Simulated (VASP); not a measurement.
# Si5PdW (P4/mmm) in VASP: further runs

Si5PdW is run at these levels: PBE; tasks: relaxation of cell and atoms.

All numbers are computed with VASP 6.6.1; they aren't measurements. Logs are shortened: lines on timing, memory, paths and dates and some standing lists are left out, and cuts for length are marked.

### 1 The cell of the first run

It takes space group P4/mmm (No. 123, tetragonal). Conventional cell: a = 3.810 Å, b = 3.810 Å, c = 7.240 Å, α = 90.00°, β = 90.00°, γ = 90.00°. Within 3.5 Å of Si (site symmetry 2mm) lie 2 Pd at 2.56 Å and 7 Si at 2.69 to 3.42 Å and 2 W at 2.70 Å. Si (site symmetry 4/mmm) has 4 W at 2.69 Å and 12 Si at 2.70 to 3.81 Å and 2 Pd at 3.62 Å within 3.9 Å. Pd (site symmetry 4/mmm) has 8 Si at 2.56 Å within 3.4 Å. Within 3.6 Å of W (site symmetry 4/mmm) lie 12 Si at 2.69 to 2.70 Å.

### 2 Relaxation of cell and atoms, PBE

Contents of INCAR:

```
PREC = Accurate
ENCUT = 600
EDIFF = 1E-6
ISMEAR = 0
SIGMA = 0.1
LREAL = False
LASPH = True
NELM = 100
ALGO = Fast
ISIF = 3
LWAVE = False
LCHARG = False
GGA = PE
IBRION = 2
NSW = 80
EDIFFG = -0.001
```

Contents of KPOINTS:

```
regular mesh
0
Gamma
  8 8 4
```

Contents of POSCAR:

```
Si5PdW
1.0
    3.8096299708      0.0000000000      0.0000000000
    0.0000000000      3.8096299708      0.0000000000
    0.0000000000      0.0000000000      7.2399695721
Si Pd W
5 1 1
Direct
    0.5000000000      0.0000000000      0.7638060459
    0.5000000000      0.0000000000      0.2361939541
    0.0000000000      0.5000000000      0.7638060459
    0.0000000000      0.5000000000      0.2361939541
    0.0000000000      0.0000000000      0.5000000000
    0.0000000000      0.0000000000      0.0000000000
    0.5000000000      0.5000000000      0.5000000000
```

Potentials or basis: VASP PAW PBE potentials, release 64 (Si, Pd, W_sv).

Command:

```bash
$ cat potpaw_PBE.64/Si/POTCAR potpaw_PBE.64/Pd/POTCAR potpaw_PBE.64/W_sv/POTCAR > POTCAR
$ mpirun -np 1 vasp_std > vasp.out
```

OUTCAR:

```text
PREC = Accurate
   ENCUT = 600
   EDIFF = 1E-6
   ISMEAR = 0
   LREAL = False
   LASPH = True
   NELM = 100
   ISIF = 3
   GGA = PE
   IBRION = 2
   NSW = 80
   EDIFFG = -0.001

 ion  position               nearest neighbor table
   1  0.500  0.000  0.764-   6 2.56   6 2.56   3 2.69   3 2.69   3 2.69   3 2.69   7 2.70   5 2.70
                             5 2.70   7 2.70
   2  0.500  0.000  0.236-   6 2.56   6 2.56   4 2.69   4 2.69   4 2.69   4 2.69   7 2.70   5 2.70
                             5 2.70   7 2.70
   3  0.000  0.500  0.764-   6 2.56   6 2.56   1 2.69   1 2.69   1 2.69   1 2.69   7 2.70   5 2.70
                             7 2.70   5 2.70
   4  0.000  0.500  0.236-   6 2.56   6 2.56   2 2.69   2 2.69   2 2.69   2 2.69   7 2.70   5 2.70
                             7 2.70   5 2.70
   5  0.000  0.000  0.500-   7 2.69   7 2.69   7 2.69   7 2.69   1 2.70   3 2.70   4 2.70   2 2.70
                             1 2.70   2 2.70   3 2.70   4 2.70
   6  0.000  0.000  0.000-   1 2.56   2 2.56   3 2.56   4 2.56   3 2.56   4 2.56   1 2.56   2 2.56

   7  0.500  0.500  0.500-   5 2.69   5 2.69   5 2.69   5 2.69   1 2.70   1 2.70   2 2.70   2 2.70
                             3 2.70   4 2.70   3 2.70   4 2.70

  LATTYP: Found a simple tetragonal cell.
 ALAT       =     3.8096299708
 C/A-ratio  =     1.9004390525

  Lattice vectors:

 A1 = (   3.8096299708,   0.0000000000,   0.0000000000)
 A2 = (   0.0000000000,   3.8096299708,   0.0000000000)
 A3 = (   0.0000000000,   0.0000000000,   7.2399695721)

Analysis of symmetry for initial positions (statically):
=====================================================================
 Subroutine PRICEL returns:
 Original cell was already a primitive cell.

 Routine SETGRP: Setting up the symmetry group for a
 simple tetragonal supercell.

 Subroutine GETGRP returns: Found 16 space group operations
 (whereof 16 operations were pure point group operations)
 out of a pool of 16 trial point group operations.

The static configuration has the point symmetry D_4h.

Analysis of symmetry for dynamics (positions and initial velocities):
=====================================================================
 Subroutine PRICEL returns:
 Original cell was already a primitive cell.

 Routine SETGRP: Setting up the symmetry group for a
 simple tetragonal supercell.

 Subroutine GETGRP returns: Found 16 space group operations
 (whereof 16 operations were pure point group operations)
 out of a pool of 16 trial point group operations.

The dynamic configuration has the point symmetry D_4h.

 Subroutine INISYM returns: Found 16 space group operations
 (whereof 16 operations are pure point group operations),
 and found     1 'primitive' translations

----------------------------------------------------------------------------------------

                                     Primitive cell

  volume of cell :     105.0757

  direct lattice vectors                    reciprocal lattice vectors
     3.809629971  0.000000000  0.000000000     0.262492685  0.000000000  0.000000000
     0.000000000  3.809629971  0.000000000     0.000000000  0.262492685  0.000000000
     0.000000000  0.000000000  7.239969572     0.000000000  0.000000000  0.138122127

  length of vectors
     3.809629971  3.809629971  7.239969572     0.262492685  0.262492685  0.138122127

  position of ions in fractional coordinates (direct lattice)
     0.500000000  0.000000000  0.763806046
     0.500000000  0.000000000  0.236193954
     0.000000000  0.500000000  0.763806046
     0.000000000  0.500000000  0.236193954
     0.000000000  0.000000000  0.500000000
     0.000000000  0.000000000  0.000000000
     0.500000000  0.500000000  0.500000000

  ion indices of the primitive-cell ions
   primitive index   ion index
                 1           1
                 2           2
                 3           3
                 4           4
                 5           5
                 6           6
                 7           7

----------------------------------------------------------------------------------------

 KPOINTS: regular mesh

Automatic generation of k-mesh.
 Grid dimensions read from file:
 generate k-points for:    8    8    4

 Generating k-lattice:

  Cartesian coordinates                     Fractional coordinates (reciprocal lattice)
     0.032811586  0.000000000  0.000000000     0.125000000  0.000000000  0.000000000
     0.000000000  0.032811586  0.000000000     0.000000000  0.125000000  0.000000000
     0.000000000  0.000000000  0.034530532     0.000000000  0.000000000  0.250000000

  Length of vectors
     0.032811586  0.032811586  0.034530532

  Shift w.r.t. Gamma in fractional coordinates (k-lattice)
     0.000000000  0.000000000  0.000000000

 Subroutine IBZKPT returns following result:
 ===========================================

 Found     45 irreducible k-points:

 Following reciprocal coordinates:
            Coordinates               Weight
  0.000000  0.000000  0.000000      1.000000
  0.125000  0.000000  0.000000      4.000000
  0.250000  0.000000  0.000000      4.000000
  0.375000  0.000000  0.000000      4.000000
  0.500000  0.000000  0.000000      2.000000
  0.125000  0.125000  0.000000      4.000000
[... 16 lines left out ...]
  0.375000  0.125000  0.250000     16.000000
  0.500000  0.125000  0.250000      8.000000
 [... further k-points ...]
   k-points           NKPTS =     45   k-points in BZ     NKDIM =     45   number of bands    NBANDS=     26
   number of dos      NEDOS =    301   number of ions     NIONS =      7
   total plane-waves  NPLWV =  54000
   dimension x,y,z NGX =    30 NGY =   30 NGZ =   60
   dimension x,y,z NGXF=    60 NGYF=   60 NGZF=  120
   ions per type =               5   1   1
   NGX,Y,Z   is equivalent  to a cutoff of  13.09, 13.09, 13.78 a.u.
   NGXF,Y,Z  is equivalent  to a cutoff of  26.18, 26.18, 27.55 a.u.
 SYSTEM =  unknown system
   PREC   = accura    normal or accurate (medium, high low for compatibility)
   ISTART =      0    job   : 0-new  1-cont  2-samecut
   ICHARG =      2    charge: 1-file 2-atom 10-const
   ISPIN  =      1    spin polarized calculation?
   LNONCOLLINEAR =      F non collinear calculations
   LSORBIT =      F    spin-orbit coupling
   LASPH  =      T    aspherical Exc in radial PAW
   ENCUT  =  600.0 eV  44.10 Ry    6.64 a.u.   7.61  7.61 14.46*2*pi/ulx,y,z
   NELM   =    100;   NELMIN=  2; NELMDL= -5     # of ELM steps
   EDIFF  = 0.1E-05   stopping-criterion for ELM
   LREAL  =      F    real-space projection
   EDIFFG = -.1E-02   stopping-criterion for IOM
   NSW    =     80    number of steps for IOM
   IBRION =      2    ionic relax: 0-MD 1-quasi-New 2-CG
   NFREE  =      1    steps in history (QN), initial steepest desc. (CG)
   ISIF   =      3    stress and relaxation
   ISYM   =      2    0-nonsym 1-usesym 2-fastsym
   POTIM  = 0.5000    time-step for ionic-motion
   TEBEG  =    0.0;   TEEND  =   0.0 temperature during run
   PSTRESS=    0.0 pullay stress
   NELECT =      44.0000    total number of electrons
   NUPDOWN=      -1.0000    fix difference up-down
   EMIN   =  10.00;   EMAX   =-10.00  energy-range for DOS
   EFERMI =   0.00;   METHOD = LEGACY
   ISMEAR =     0;   SIGMA  =   0.10  broadening in eV -4-tet -1-fermi 0-gaus
   EFERMI_NEDOS =   21; number of points for ismear=-14 and -15
   IALGO  =     68    algorithm
   IMIX   =      4    mixing-type and parameters
     AMIX     =   0.40;   BMIX     =  1.00
     AMIX_MAG =   1.60;   BMIX_MAG =  1.00
  volume/ion in A,a.u.               =      15.01       101.30
  Fermi-wavevector in a.u.,A,eV,Ry     =   1.224781  2.314500 20.409928  1.500087
  Thomas-Fermi vector in A             =   2.359843
   LORBIT       =      0    0 simple, 1 ext, 2 COOP (PROOUT), +10 PAW based schemes
   GGA     = PE    functional components
   LHFCALC =     F    Hartree Fock is set to
   AEXX    =    0.0000 exact exchange contribution
   IVDW    =     0    specifies the selected vdW correction
   LEPSILON=     F    determine dielectric tensor
   LRPA    =     F    only Hartree local field effects (RPA)
 conjugate gradient relaxation of ions
 non-spin polarized calculation
 RMM-DIIS sequential band-by-band and
 Gauss-broadening in eV      SIGMA  =   0.10
  energy-cutoff  :      600.00
  volume of cell :      105.08
 maximum number of plane-waves:      3530
   NGX = 15   NGY = 15   NGZ = 29

--------------------------------------- Ionic step        1  -------------------------------------------

 number of electron      43.9999995 magnetization

 Free energy of the ion-electron system (eV)
  ---------------------------------------------------
  ext. energy  EPLUGINS =         0.00000000
  ---------------------------------------------------
  free energy    TOTEN  =       -44.45251581 eV

  energy without entropy =      -44.43140018  energy(sigma->0) =      -44.44195799

------------------------ aborting loop because EDIFF is reached ----------------------------------------

  FORCE on cell =-STRESS in cart. coord.  units (eV):
  Direction    XX          YY          ZZ          XY          YZ          ZX
  --------------------------------------------------------------------------------------
  -------------------------------------------------------------------------------------
  Total       -0.0306774     -0.0306774      0.0634799      0.0000000      0.0000000      0.0000000
  in kB       -0.4677643     -0.4677643      0.9679315      0.0000000      0.0000000      0.0000000
  external PRESSURE =       0.0108009 kB  Pullay stress =       0.0000000 kB
[... 104 lines left out ...]
  FREE ENERGIE OF THE ION-ELECTRON SYSTEM (eV)
  ---------------------------------------------------
  free  energy   TOTEN  =       -44.4525537336 eV

  energy  without entropy=      -44.4314114209  energy(sigma->0) =      -44.44198258

[... ionic steps 4 to 8 ...]

--------------------------------------- Ionic step        9  -------------------------------------------

 number of electron      43.9999995 magnetization

------------------------ aborting loop because EDIFF is reached ----------------------------------------

  FORCE on cell =-STRESS in cart. coord.  units (eV):
  Direction    XX          YY          ZZ          XY          YZ          ZX
  --------------------------------------------------------------------------------------
  -------------------------------------------------------------------------------------
  Total       -0.0077681     -0.0077681     -0.0092396      0.0000000      0.0000000      0.0000000
  in kB       -0.1184198     -0.1184198     -0.1408513      0.0000000      0.0000000      0.0000000
  external PRESSURE =      -0.1258970 kB  Pullay stress =       0.0000000 kB
[... 67 lines left out ...]
  energy  without entropy=      -44.4314037040  energy(sigma->0) =      -44.44197951

--------------------------------------- Ionic step       11  -------------------------------------------

 number of electron      43.9999995 magnetization

 Free energy of the ion-electron system (eV)
  ---------------------------------------------------
  ext. energy  EPLUGINS =         0.00000000
  ---------------------------------------------------
  free energy    TOTEN  =       -44.45255527 eV

  energy without entropy =      -44.43140698  energy(sigma->0) =      -44.44198112

 E-fermi :  10.1752     XC(G=0): -11.6256

 val. band max:       10.1709363416   @ k =   0.5000   0.3750   0.5000
 cond. band min:      10.2133521675   @ k =   0.5000   0.3750   0.5000
 fundamental gap:      0.0424158259
 Fermi energy:        10.1751594425

 k-point     1 :       0.0000    0.0000    0.0000
  band No.  band energies     occupation
      1     -63.9175      2.00000
      2     -28.1833      2.00000
      3     -28.1833      2.00000
      4     -28.1774      2.00000
      5      -3.4546      2.00000
      6      -1.1544      2.00000
[... 685 lines left out ...]
     25      11.6105      0.00000
     26      12.1430      0.00000

 [... further k-points ...]

------------------------ aborting loop because EDIFF is reached ----------------------------------------

  FORCE on cell =-STRESS in cart. coord.  units (eV):
  Direction    XX          YY          ZZ          XY          YZ          ZX
  --------------------------------------------------------------------------------------
  -------------------------------------------------------------------------------------
  Total        0.0031189      0.0031189     -0.0003007      0.0000000      0.0000000      0.0000000
  in kB        0.0475519      0.0475519     -0.0045842      0.0000000      0.0000000      0.0000000
  external PRESSURE =       0.0301732 kB  Pullay stress =       0.0000000 kB
[... 22 lines left out ...]
  FREE ENERGIE OF THE ION-ELECTRON SYSTEM (eV)
  ---------------------------------------------------
  free  energy   TOTEN  =       -44.4525552711 eV

  energy  without entropy=      -44.4314069782  energy(sigma->0) =      -44.44198112

 reached required accuracy - stopping structural energy minimisation
```

It took 16 min on 1 thread of Oxide Virtual Turin-like, shared host; peak memory 0.3 GiB.

What came out:

| Quantity | Value |
| --- | --- |
| Free energy | -44.4526 eV |
| Energy gained by relaxing | 0.0 meV/atom |
| Ionic steps | 11 |
| Pressure after relaxing | 0.0 GPa |
| Band gap on the k mesh | zero (bands 22 and 23 overlap by 0.96 eV) |

Final structure:
```
Si Pd W
1.0
     3.80756    0.00000    0.00000
     0.00000    3.80756    0.00000
     0.00000    0.00000    7.24855
Si Pd W
5 1 1
Direct
  0.50000 0.00000 0.76378
  0.50000 0.00000 0.23622
  0.00000 0.50000 0.76378
  0.00000 0.50000 0.23622
  0.00000 0.00000 0.50000
  0.00000 0.00000 0.00000
  0.50000 0.50000 0.50000
```

Levels at points of the mesh, in eV from the Fermi level:
```
           k point  band 19  band 20  band 21  band 22  band 23  band 24  band 25  band 26
(0.00, 0.00, 0.00)    -2.76    -2.37    -1.17     0.67     0.67     1.15     1.35     1.52
(0.50, 0.00, 0.00)    -2.32    -0.76    -0.15    -0.05    -0.02     0.62     0.88     1.03
(0.50, 0.50, 0.00)    -3.54    -2.59    -0.34     0.34     1.01     1.01     1.78     2.07
(0.00, 0.00, 0.50)    -1.86    -1.31    -1.18     0.22     0.58     0.58     0.76     1.45
(0.50, 0.00, 0.50)    -2.50    -1.04    -0.53    -0.39    -0.29     0.48     1.27     1.31
(0.50, 0.50, 0.50)    -2.99    -2.92    -0.57    -0.35    -0.06    -0.06     0.34     2.66
```

Caveat: spin-orbit coupling is left out, which moves the levels of the heavy elements.

### 3 Relaxation of cell and atoms, PBE

This run uses another cell than the first one, of 15.80 Å³/atom.

Contents of INCAR:

```
ALGO     = Fast           # electronic algorithm
EDIFF    = 1E-6           # SCF threshold, eV
EDIFFG   = -0.01          # ionic threshold
ENCUT    = 600            # plane-wave cutoff, eV
GGA      = PE             # functional
IBRION   = 2              # ionic algorithm
ISIF     = 3              # what is computed and relaxed
ISMEAR   = 0              # smearing method
LASPH    = T              # aspherical terms in the spheres
LCHARG   = F              # write CHGCAR
LREAL    = F              # projectors in reciprocal space
LWAVE    = F              # write WAVECAR
NELM     = 60             # most SCF steps
NSW      = 100            # ionic steps
PREC     = Accurate       # precision mode
SIGMA    = 0.1            # smearing width, eV
```

Contents of KPOINTS:

```
k-points
0
Gamma
  8 8 6
```

Contents of POSCAR:

```
Si5PdW
1.0
    4.3221756914      0.0000000000      0.0000000000
    0.0000000000      4.3221756914      0.0000000000
    0.0000000000      0.0000000000      5.9189413029
Si Pd W
5 1 1
Direct
    0.0000000000      0.5000000000      0.7243859818
    0.5000000000      0.0000000000      0.7243859818
    0.0000000000      0.5000000000      0.2756140182
    0.5000000000      0.0000000000      0.2756140182
    0.5000000000      0.5000000000      0.0000000000
    0.0000000000      0.0000000000      0.0000000000
    0.0000000000      0.0000000000      0.5000000000
```

Potentials or basis: VASP PAW PBE potentials, release 64 (Si, Pd, W_sv).

Command:

```bash
$ cat potpaw_PBE.64/Si/POTCAR potpaw_PBE.64/Pd/POTCAR potpaw_PBE.64/W_sv/POTCAR > POTCAR
$ mpirun -np 1 vasp_std > vasp.out
```

It took 13 min on 1 thread of Oxide Virtual Turin-like, shared host; peak memory 0.37 GiB.

The run converged. Its results:

| Property | Result |
| --- | --- |
| Free energy | -43.3611 eV |
| Relaxed volume | 15.78 Å³/atom |
| Relaxed cell | a = 4.407 Å, b = 4.407 Å, c = 5.687 Å, α = 90.00°, β = 90.00°, γ = 90.00° |
| Space group after relaxing (to 0.1 Å) | P4/mmm (No. 123) |
| Energy gained by relaxing | 6.7 meV/atom |
| Ionic steps | 9 |
| Pressure after relaxing | -0.1 GPa |
| Largest force after relaxing | 0.009 eV/Å |
| Band gap on the k mesh | zero (bands 22 and 23 overlap by 1.19 eV) |

Forces on the atoms (eV/Å):
```
Si   0.000  0.000 -0.009
Si   0.000  0.000 -0.009
Si   0.000  0.000  0.009
Si   0.000  0.000  0.009
Si   0.000  0.000  0.000
Pd   0.000  0.000  0.000
W    0.000  0.000  0.000
```

Step by step:
```csv
step,energy change (eV),largest force (eV/Å),pressure (GPa),volume (Å³)
1,0.0000,0.0424,-0.03,110.57
2,-0.0165,0.0586,0.05,110.52
3,-0.0410,0.1310,0.32,110.32
4,-0.0413,0.1513,0.40,110.28
5,-0.0434,0.0369,-0.94,111.27
6,-0.0443,0.0766,-0.48,110.92
7,-0.0466,0.0023,0.15,110.23
8,-0.0467,0.0072,0.07,110.32
9,-0.0467,0.0092,-0.08,110.44
```

Final structure:
```xyz
7
Lattice="4.4066 0.0000 0.0000 0.0000 4.4066 0.0000 0.0000 0.0000 5.6874" Properties=species:S:1:pos:R:3 pbc="T T T"
Si    0.0000    2.2033    4.1478
Si    2.2033    0.0000    4.1478
Si    0.0000    2.2033    1.5396
Si    2.2033    0.0000    1.5396
Si    2.2033    2.2033    5.6874
Pd    0.0000    4.4066    5.6874
W     0.0000    4.4066    2.8437
```

Levels at points of the mesh, in eV from the Fermi level:
```
           k point  band 18  band 19  band 20  band 21  band 22  band 23  band 24  band 25  band 26
(0.00, 0.00, 0.00)    -1.34    -1.34    -0.56    -0.20     0.30     0.30     0.78     1.78     1.78
(0.50, 0.00, 0.00)    -2.18    -2.07    -1.12    -1.04     0.05     0.13     0.59     1.01     1.41
(0.50, 0.50, 0.00)    -2.43    -2.21    -2.21    -1.81    -1.70     1.14     1.14     3.21     3.49
(0.00, 0.00, 0.50)    -1.37    -1.37    -1.35    -1.35    -1.33    -0.70    -0.41     0.59     2.98
(0.50, 0.00, 0.50)    -2.37    -1.82    -1.68    -0.97     0.49     0.50     0.54     0.96     1.14
(0.50, 0.50, 0.50)    -2.31    -2.31    -2.04    -0.90    -0.21     0.95     0.95     1.87     3.85
```

Caveat: spin-orbit coupling is left out, which moves the levels of the heavy elements.

The gap in the log of VASP goes by the Fermi energy; the results here count the filled bands.